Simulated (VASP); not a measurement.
# SiO2 in VASP: notebook

SiO2 is run at these levels: PBE+D3(BJ); tasks: single point.

Everything below comes from runs of VASP 6.6.1. Logs are shortened: lines on timing, memory, paths and dates and some standing lists are left out, and cuts for length are marked.

### Step 1. The cell of the first run

The cell holds a slab with vacuum, 3 atoms: a = 2.614 Å, b = 2.614 Å, c = 19.173 Å, α = 90.00°, β = 90.00°, γ = 120.00°.

### Step 2. Single point, PBE+D3(BJ)

INCAR reads:

```
ALGO = Normal
DIPOL = 0.5 0.5 0.500
EDIFF = 1E-6
ENCUT = 520
GGA = PE
GGA_COMPAT = F
IDIPOL = 3
ISIF = 2
ISMEAR = 0
IVDW = 12
LASPH = T
LCHARG = F
LDIPOL = T
LREAL = F
LWAVE = F
NBANDS = 15
NELM = 120
NELMDL = -8
PREC = Accurate
SIGMA = 0.05
```

KPOINTS reads:

```
k-points
0
Gamma
  12 12 1
```

POSCAR reads:

```
SiO2
1.0
    2.6144843921      0.0000000000      0.0000000000
   -1.3072421960      2.2642099013      0.0000000000
    0.0000000000      0.0000000000     19.1731837164
Si O
1 2
Direct
    0.0000000000      0.0000000000      0.5000001954
    0.3333333333      0.6666666667      0.5566724793
    0.3333333333      0.6666666667      0.4433275207
```

Potentials or basis: VASP PAW PBE potentials, release 64 (Si, O).

Launch:

```bash
$ cat potpaw_PBE.64/Si/POTCAR potpaw_PBE.64/O/POTCAR > POTCAR
$ mpirun -np 1 vasp_std > vasp.out
```

OUTCAR:

```text
EDIFF = 1E-6
   ENCUT = 520
   GGA = PE
   ISIF = 2
   ISMEAR = 0
   IVDW = 12
   LASPH = T
   LREAL = F
   NELM = 120
   NELMDL = -8
   PREC = Accurate
 IVDW          = 12

 ion  position               nearest neighbor table
   1  0.000  0.000  0.500-   2 1.86   2 1.86   2 1.86   3 1.86   3 1.86   3 1.86
   2  0.333  0.667  0.557-   1 1.86   1 1.86   1 1.86
   3  0.333  0.667  0.443-   1 1.86   1 1.86   1 1.86

  LATTYP: Found a hexagonal cell.
 ALAT       =     2.6144843921
 C/A-ratio  =     7.3334473804

  Lattice vectors:

 A1 = (   2.6144843921,   0.0000000000,   0.0000000000)
 A2 = (  -1.3072421960,   2.2642099013,   0.0000000000)
 A3 = (   0.0000000000,   0.0000000000,  19.1731837164)

Analysis of symmetry for initial positions (statically):
=====================================================================
 Subroutine PRICEL returns:
 Original cell was already a primitive cell.

 Routine SETGRP: Setting up the symmetry group for a
 hexagonal supercell.

 Subroutine GETGRP returns: Found 12 space group operations
 (whereof 12 operations were pure point group operations)
 out of a pool of 24 trial point group operations.

The static configuration has the point symmetry D_3h.

Analysis of symmetry for dynamics (positions and initial velocities):
=====================================================================
 Subroutine PRICEL returns:
 Original cell was already a primitive cell.

 Routine SETGRP: Setting up the symmetry group for a
 hexagonal supercell.

 Subroutine GETGRP returns: Found 12 space group operations
 (whereof 12 operations were pure point group operations)
 out of a pool of 24 trial point group operations.

The dynamic configuration has the point symmetry D_3h.

 Subroutine INISYM returns: Found 12 space group operations
 (whereof 12 operations are pure point group operations),
 and found     1 'primitive' translations

----------------------------------------------------------------------------------------

                                     Primitive cell

  volume of cell :     113.5003

  direct lattice vectors                    reciprocal lattice vectors
     2.614484392  0.000000000  0.000000000     0.382484594  0.220827583  0.000000000
    -1.307242196  2.264209901  0.000000000     0.000000000  0.441655166  0.000000000
     0.000000000  0.000000000 19.173183716     0.000000000  0.000000000  0.052156179

  length of vectors
     2.614484392  2.614484392 19.173183716     0.441655166  0.441655166  0.052156179

  position of ions in fractional coordinates (direct lattice)
     0.000000000  0.000000000  0.500000195
     0.333333333  0.666666667  0.556672479
     0.333333333  0.666666667  0.443327521

  ion indices of the primitive-cell ions
   primitive index   ion index
                 1           1
                 2           2
                 3           3

----------------------------------------------------------------------------------------

 KPOINTS: k-points

Automatic generation of k-mesh.
 Grid dimensions read from file:
 generate k-points for:   12   12    1

 Generating k-lattice:

  Cartesian coordinates                     Fractional coordinates (reciprocal lattice)
     0.031873716  0.018402299  0.000000000     0.083333333  0.000000000  0.000000000
     0.000000000  0.036804597  0.000000000     0.000000000  0.083333333  0.000000000
     0.000000000  0.000000000  0.052156179     0.000000000  0.000000000  1.000000000

  Length of vectors
     0.036804597  0.036804597  0.052156179

  Shift w.r.t. Gamma in fractional coordinates (k-lattice)
     0.000000000  0.000000000  0.000000000

 Subroutine IBZKPT returns following result:
 ===========================================

 Found     19 irreducible k-points:

 Following reciprocal coordinates:
            Coordinates               Weight
  0.000000  0.000000  0.000000      1.000000
  0.083333 -0.000000  0.000000      6.000000
  0.166667  0.000000  0.000000      6.000000
  0.250000  0.000000  0.000000      6.000000
  0.333333  0.000000  0.000000      6.000000
  0.416667  0.000000  0.000000      6.000000
[... 11 lines left out ...]
  0.333333  0.250000  0.000000     12.000000
  0.333333  0.333333  0.000000      2.000000
   k-points           NKPTS =     19   k-points in BZ     NKDIM =     19   number of bands    NBANDS=     15
   number of dos      NEDOS =    301   number of ions     NIONS =      3
   total plane-waves  NPLWV =  57600
   dimension x,y,z NGX =    20 NGY =   20 NGZ =  144
   dimension x,y,z NGXF=    40 NGYF=   40 NGZF=  288
   ions per type =               1   2
   NGX,Y,Z   is equivalent  to a cutoff of  12.72, 12.72, 12.49 a.u.
   NGXF,Y,Z  is equivalent  to a cutoff of  25.43, 25.43, 24.97 a.u.
 SYSTEM =  unknown system
   PREC   = accura    normal or accurate (medium, high low for compatibility)
   ISTART =      0    job   : 0-new  1-cont  2-samecut
   ICHARG =      2    charge: 1-file 2-atom 10-const
   ISPIN  =      1    spin polarized calculation?
   LNONCOLLINEAR =      F non collinear calculations
   LSORBIT =      F    spin-orbit coupling
   LASPH  =      T    aspherical Exc in radial PAW
   ENCUT  =  520.0 eV  38.22 Ry    6.18 a.u.   4.86  4.86 35.65*2*pi/ulx,y,z
   NELM   =    120;   NELMIN=  2; NELMDL= -8     # of ELM steps
   EDIFF  = 0.1E-05   stopping-criterion for ELM
   LREAL  =      F    real-space projection
   EDIFFG = 0.1E-04   stopping-criterion for IOM
   NSW    =      0    number of steps for IOM
   IBRION =     -1    ionic relax: 0-MD 1-quasi-New 2-CG
   NFREE  =      0    steps in history (QN), initial steepest desc. (CG)
   ISIF   =      2    stress and relaxation
   ISYM   =      2    0-nonsym 1-usesym 2-fastsym
   POTIM  = 0.5000    time-step for ionic-motion
   TEBEG  =    0.0;   TEEND  =   0.0 temperature during run
   PSTRESS=    0.0 pullay stress
   NELECT =      16.0000    total number of electrons
   NUPDOWN=      -1.0000    fix difference up-down
   EMIN   =  10.00;   EMAX   =-10.00  energy-range for DOS
   EFERMI =   0.00;   METHOD = LEGACY
   ISMEAR =     0;   SIGMA  =   0.05  broadening in eV -4-tet -1-fermi 0-gaus
   EFERMI_NEDOS =   21; number of points for ismear=-14 and -15
   IALGO  =     38    algorithm
   IMIX   =      4    mixing-type and parameters
     AMIX     =   0.40;   BMIX     =  1.00
     AMIX_MAG =   1.60;   BMIX_MAG =  1.00
  volume/ion in A,a.u.               =      37.83       255.31
  Fermi-wavevector in a.u.,A,eV,Ry     =   0.852019  1.610082  9.876959  0.725936
  Thomas-Fermi vector in A             =   1.968242
   LORBIT       =      0    0 simple, 1 ext, 2 COOP (PROOUT), +10 PAW based schemes
   GGA     = PE    functional components
   LHFCALC =     F    Hartree Fock is set to
   AEXX    =    0.0000 exact exchange contribution
   IVDW    =    12    specifies the selected vdW correction
   LEPSILON=     F    determine dielectric tensor
   LRPA    =     F    only Hartree local field effects (RPA)
 non-spin polarized calculation
 Gauss-broadening in eV      SIGMA  =   0.05
  energy-cutoff  :      520.00
  volume of cell :      113.50
 maximum number of plane-waves:      3095
 NGX is ok and might be reduce to    20
   NGX =  9   NGY =  9   NGZ = 71

 number of electron      16.0000007 magnetization

 dipolmoment           0.000000      0.000000     -0.000016 electrons x Angstroem

 Free energy of the ion-electron system (eV)
  ---------------------------------------------------
  ext. energy  EPLUGINS =         0.00000000
  ---------------------------------------------------
  free energy    TOTEN  =       -20.49212835 eV

  energy without entropy =      -20.49212835  energy(sigma->0) =      -20.49212835

 E-fermi :  -5.1150     XC(G=0):  -3.2081

 val. band max:       -5.3406604716   @ k =   0.3333   0.3333   0.0000
 cond. band min:      -1.9737463064   @ k =   0.0000   0.0000   0.0000
 fundamental gap:      3.3669141652
 Fermi energy:        -5.1149507769

 k-point     1 :       0.0000    0.0000    0.0000
  band No.  band energies     occupation
      1     -27.0303      2.00000
      2     -23.8117      2.00000
      3     -11.8609      2.00000
      4      -7.3611      2.00000
      5      -7.3611      2.00000
      6      -6.5145      2.00000
      7      -5.9805      2.00000
      8      -5.9805      2.00000
      9      -1.9737      0.00000
     10       2.9098      0.00000
     11       3.1064      0.00000
     12       3.8755      0.00000
     13       3.9525      0.00000
     14       5.0887      0.00000
     15       6.0151      0.00000

 k-point     2 :       0.0833   -0.0000    0.0000
  band No.  band energies     occupation
      1     -26.9105      2.00000
      2     -23.7212      2.00000
      3     -11.7840      2.00000
      4      -8.0634      2.00000
      5      -7.4798      2.00000
      6      -6.4619      2.00000
      7      -6.4122      2.00000
      8      -6.0651      2.00000
      9      -1.4737      0.00000
     10       3.1686      0.00000
     11       3.2893      0.00000
     12       4.0633      0.00000
     13       4.2774      0.00000
     14       5.3046      0.00000
     15       5.5903      0.00000

 k-point     3 :       0.1667    0.0000    0.0000
  band No.  band energies     occupation
      1     -26.5648      2.00000
      2     -23.4625      2.00000
      3     -11.6333      2.00000
      4      -9.5043      2.00000
      5      -7.7865      2.00000
      6      -7.5143      2.00000
      7      -6.2889      2.00000
      8      -6.2708      2.00000
      9      -0.6516      0.00000
     10       3.7546      0.00000
     11       3.8250      0.00000
     12       4.1073      0.00000
     13       4.6506      0.00000
     14       5.0982      0.00000
     15       5.9277      0.00000

 k-point     4 :       0.2500    0.0000    0.0000
  band No.  band energies     occupation
      1     -26.0398      2.00000
      2     -23.0780      2.00000
      3     -12.0554      2.00000
      4     -10.4129      2.00000
      5      -8.8343      2.00000
      6      -8.1703      2.00000
      7      -6.5787      2.00000
      8      -6.0174      2.00000
      9      -0.3369      0.00000
     10       2.7855      0.00000
     11       4.7642      0.00000
     12       4.7916      0.00000
     13       5.6036      0.00000
     14       6.0384      0.00000
     15       6.7916      0.00000
[... 217 lines left out ...]
 k-point    17 :       0.2500    0.2500    0.0000
  band No.  band energies     occupation
      1     -24.7446      2.00000
      2     -22.1758      2.00000
      3     -13.7087      2.00000
      4     -11.1323      2.00000
      5     -10.3960      2.00000
      6      -9.6562      2.00000
      7      -8.4083      2.00000
      8      -5.4800      2.00000
      9       0.0514      0.00000
     10       2.5966      0.00000
     11       6.5380      0.00000
     12       7.8709      0.00000
     13       8.2626      0.00000
     14       8.6968      0.00000
     15       9.3668      0.00000

 k-point    18 :       0.3333    0.2500    0.0000
  band No.  band energies     occupation
      1     -24.4572      2.00000
      2     -21.9863      2.00000
      3     -13.8473      2.00000
      4     -11.9075      2.00000
      5     -10.5330      2.00000
      6      -9.4582      2.00000
      7      -8.9207      2.00000
      8      -5.3775      2.00000
      9       0.0506      0.00000
     10       2.4403      0.00000
     11       7.4004      0.00000
     12       8.1386      0.00000
     13       9.7759      0.00000
     14       9.9652      0.00000
     15      10.5386      0.00000

 k-point    19 :       0.3333    0.3333    0.0000
  band No.  band energies     occupation
      1     -24.3541      2.00000
      2     -21.9176      2.00000
      3     -13.2204      2.00000
      4     -12.9497      2.00000
      5     -10.2771      2.00000
      6      -9.4584      2.00000
      7      -9.3864      2.00000
      8      -5.3407      2.00000
      9       0.1665      0.00000
     10       2.4451      0.00000
     11       7.9993      0.00000
     12       8.4285      0.00000
     13       9.6876      0.00000
     14      10.6458      0.00000
     15      11.4092      0.00000

------------------------ aborting loop because EDIFF is reached ----------------------------------------

 vacuum level on the upper side and lower side of the slab       (xc-potential included)        -0.127        -0.127

 Edisp (eV)   -0.40357

 E8    (eV) :    -0.1478

  FORCE on cell =-STRESS in cart. coord.  units (eV):
  Direction    XX          YY          ZZ          XY          YZ          ZX
  --------------------------------------------------------------------------------------
  -------------------------------------------------------------------------------------
  Total       0.15420     0.15420     0.02963     0.00000     0.00000     0.00000
  in kB       2.17669     2.17669     0.41822     0.00000     0.00000     0.00000
  external pressure =        1.59 kB  Pullay stress =        0.00 kB

 VOLUME and BASIS-vectors are now :
 -----------------------------------------------------------------------------
  energy-cutoff  :      520.00
  volume of cell :      113.50
      direct lattice vectors                 reciprocal lattice vectors
     2.614484392  0.000000000  0.000000000     0.382484594  0.220827583  0.000000000
    -1.307242196  2.264209901  0.000000000     0.000000000  0.441655166  0.000000000
     0.000000000  0.000000000 19.173183716     0.000000000  0.000000000  0.052156179

 POSITION                                       TOTAL-FORCE (eV/Angst)
 -----------------------------------------------------------------------------------
      0.00000      0.00000      9.58660        -0.000000      0.000000      0.000000
     -0.00000      1.50947     10.67318         0.000000      0.000000      0.039796
     -0.00000      1.50947      8.50000         0.000000     -0.000000     -0.039796
 -----------------------------------------------------------------------------------
    total drift:                                0.000000     -0.000000     -0.001687

  FREE ENERGIE OF THE ION-ELECTRON SYSTEM (eV)
  ---------------------------------------------------
  free  energy   TOTEN  =       -20.8956945023 eV

  energy  without entropy=      -20.8956945023  energy(sigma->0) =      -20.89569450

 vacuum level on the upper side and lower side of the slab         3.332         3.333
```

It took 57 s on 1 thread of AMD EPYC 7R13, shared host; peak memory 0.2 GiB.

What came out:

| Property | Result |
| --- | --- |
| Free energy | -20.8957 eV |
| Largest force | 0.040 eV/Å |
| Band gap on the k mesh | 3.37 eV, indirect (least direct gap 4.01 eV) |
| Dispersion energy per atom | -0.135 eV |

Forces in eV/Å, atoms in the order of the input:
```
Si   0.000  0.000  0.000
O    0.000  0.000  0.040
O    0.000  0.000 -0.040
```

### Step 3. Single point, PBE+D3(BJ)

This run uses another cell than the first one, of 29.22 Å³/atom, 0.772 times its volume.

INCAR reads:

```
SYSTEM = SiO2
PREC = Accurate
ENCUT = 520
EDIFF = 1E-6
ISMEAR = 0
SIGMA = 0.05
LREAL = .False.
LASPH = .True.
NELM = 120
ALGO = Normal
ISIF = 2
LWAVE = .False.
LCHARG = .True.
LDIPOL = .True.
IDIPOL = 3
DIPOL = 0.5 0.5 0.500
GGA = PE
IVDW = 12
LELF = .True.
LVHAR = .True.
LVACPOTAV = .True.
NBANDS = 15
GGA_COMPAT = .False.
NELMDL = -8
```

KPOINTS reads:

```
regular mesh
0
Gamma
  18 18 1
  0 0 0
```

POSCAR reads:

```
SiO2
1.0
    2.2984421600      0.0000000000      0.0000000000
   -1.1492210800      1.9905093000      0.0000000000
    0.0000000000      0.0000000000     19.1578277132
Si O
1 2
Direct
    0.0000000000      0.0000000000      0.5000000000
    0.3333333300      0.6666666700      0.5563171291
    0.3333333300      0.6666666700      0.4436828709
```

Potentials or basis: VASP PAW PBE potentials, release 64 (Si, O).

Launch:

```bash
$ cat potpaw_PBE.64/Si/POTCAR potpaw_PBE.64/O/POTCAR > POTCAR
$ mpirun -np 1 vasp_std > vasp.out
```

Wall time 1.8 min (1 thread of AMD EPYC 7R13, shared host); peak memory 0.2 GiB.

The run converged. Its results:

```yaml
Free_energy: -18.3952 eV
Largest_force: 1.048 eV/Å
Band_gap_on_the_k_mesh: 3.44 eV, indirect (least direct gap 4.41 eV)
Dispersion_energy_per_atom: -0.177 eV
```

Forces on the atoms (eV/Å):
```
Si   0.000  0.000  0.000
O    0.000  0.000  1.048
O    0.000  0.000 -1.048
```

Levels at points of the mesh, in eV from the valence-band top:
```csv
k point,band 6,band 7,band 8,band 9,band 10,band 11
"(0.00, 0.00, 0.00)",-1.26,0.00,0.00,5.86,8.24,8.24
"(0.50, 0.00, 0.00)",-3.22,-1.85,-0.97,3.44,10.27,14.65
```
